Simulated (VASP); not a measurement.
Here is a VASP 6.6.1 calculation.

INCAR

```
SYSTEM = AlP
ALGO = Normal ; DIPOL = 0.5 0.5 0.372
EDIFF = 1E-6 ; ENCUT = 400
GGA = PE ; GGA_COMPAT = .FALSE.
IDIPOL = 3 ; ISIF = 2
ISMEAR = 0 ; IVDW = 12
LASPH = .TRUE. ; LCHARG = .FALSE.
LDIPOL = .TRUE. ; LREAL = .FALSE.
LWAVE = .FALSE. ; NBANDS = 16
NELM = 120 ; NELMDL = -8
PREC = Accurate ; SIGMA = 0.05
```

KPOINTS

```
k-points
0
G
  9 9 1
  0 0 0
```

File POSCAR:

```
AlP
1.0
    3.9263056458      0.0000000000      0.0000000000
   -1.9631528229      3.4002804323      0.0000000000
    0.0000000000      0.0000000000     17.5175017991
Al P
2 2
Direct
    0.3333333333      0.6666666667      0.2573854966
    0.3333333333      0.6666666667      0.4873698257
    0.6666666667      0.3333333333      0.2568859448
    0.0000000000      1.0000000000      0.4868702739
```

Potentials or basis: VASP PAW PBE potentials, release 64 (Al, P).

Command:

```bash
$ cat potpaw_PBE.64/Al/POTCAR potpaw_PBE.64/P/POTCAR > POTCAR
$ mpirun -np 1 vasp_std > vasp.out
```

(1) Estimate the dispersion energy per atom.

(2) What does it give for the band gap on the k mesh?

(3) Predict the largest force.

Answers

(1) -0.171 eV.

(2) 1.93 eV.

(3) 0.064 eV/Å.

Time and hardware: the PBE+D3(BJ) single point behind this (4 atoms in its input) took 51 s of wall time on one MPI rank of Intel Xeon 8481C. The host was shared with other jobs.
